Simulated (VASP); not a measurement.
Wanted: the native input for a VASP 6.6.1 run.

| Quantity | Value |
| --- | --- |
| Task | single point |
| Functional | LDA |
| Potentials or basis | VASP PAW LDA potentials, release 64 (F) |
| Cutoff | 520 eV |
| k mesh | 14 × 14 × 14 |
| Occupations | fermi-dirac, width 0.1 eV |
| Spin | no spin polarisation |
| Dipole correction | no |
| Further INCAR settings | ALGO = Normal; EDIFF = 1e-07; NBANDS = 14 |

The structure of F lies in POSCAR:

```
F
1.0
    0.0000000000      2.2514567126      2.2514567126
    2.2514567126      0.0000000000      2.2514567126
    2.2514567126      2.2514567126      0.0000000000
F
2
Direct
   -0.1250000000     -0.1250000000     -0.1250000000
    0.1250000000      0.1250000000      0.1250000000
```

The input as run:

INCAR

```
SYSTEM = F
  PREC = Accurate
  ENCUT = 520
  EDIFF = 1E-7
  ISMEAR = -1
  SIGMA = 0.1
  LREAL = .FALSE.
  LASPH = .TRUE.
  NELM = 80
  ALGO = Normal
  ISIF = 2
  LWAVE = .FALSE.
  LCHARG = .TRUE.
  GGA = CA
  LELF = .TRUE.
  LVHAR = .TRUE.
  NBANDS = 14
```

KPOINTS

```
Automatic mesh
0
G
  14 14 14
  0 0 0
```

Potentials or basis: VASP PAW LDA potentials, release 64 (F).

Command:

```bash
$ cat potpaw_LDA.64/F/POTCAR > POTCAR
$ mpirun -np 1 vasp_std > vasp.out
```

Results of the run:

```json
{"Pressure": "7.8 GPa", "Band gap on the k mesh": "zero (bands 7 and 8 overlap by 1.48 eV)"}
```

Caveat: the cell stands under pressure.

Wall time 9.8 s on 1 thread of AMD EPYC 9R45 96-Core Processor (Zen 5), on a shared host, peak memory 0.1 GiB.
